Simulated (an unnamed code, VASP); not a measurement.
# Two plane-wave programs on BiTe

```
Bi Te
1.0
     3.92412    0.00000    0.00000
     0.00000    3.92412    0.00000
     0.00000    0.00000    3.92412
Bi Te
1 1
Cartesian
  0.0000 0.0000 0.0000
  1.9621 1.9621 1.9621
```

Alike in both runs: task single point; functional r2SCAN; k mesh 10 × 10 × 10; occupations gaussian, width 0.05 eV; no spin polarisation.

```csv
,VASP,unnamed code
version,VASP 6.6.1,unnamed code
potentials or method,"VASP PAW PBE potentials, release 64 (Bi_d, Te)","scalar-relativistic, plane waves, PAW"
plane-wave cutoff (eV),520,500
valence electrons in the cell,21,31
```

```tsv
	VASP	unnamed code	unnamed code less VASP
gap on the k mesh at the Fermi level (eV)	none	none	-
pressure (GPa)	-0.9	-0.9	+0.01
```

VASP's potentials were made for PBE, not for r2SCAN. A gap of «none» marks a metal or a gap that the smearing closes. VASP's potentials hold 21 valence electrons a cell and the unnamed code's 31, so a difference there can come from the potentials and not from the codes.

Spin-orbit coupling is off throughout.

Time and hardware:

|  | VASP | unnamed code |
| --- | --- | --- |
| wall time | not given | 4 s |
| run on | 1 core | 2 threads |
| processor | AMD EPYC 7R13 (Zen 3) | Arm Neoverse V2 |
| launch command | `mpirun -np 1 vasp_std > vasp.out` | `dft run input.yaml --threads 2 --pin off --max-ram 2662MiB --backend cpu --events-out ev --progress --plain --runs-dir out` |

Each run was timed once on a shared host, so it is rough. A time includes anything else that the run computed. The unnamed code was a development build. These times show the scale of the cost.
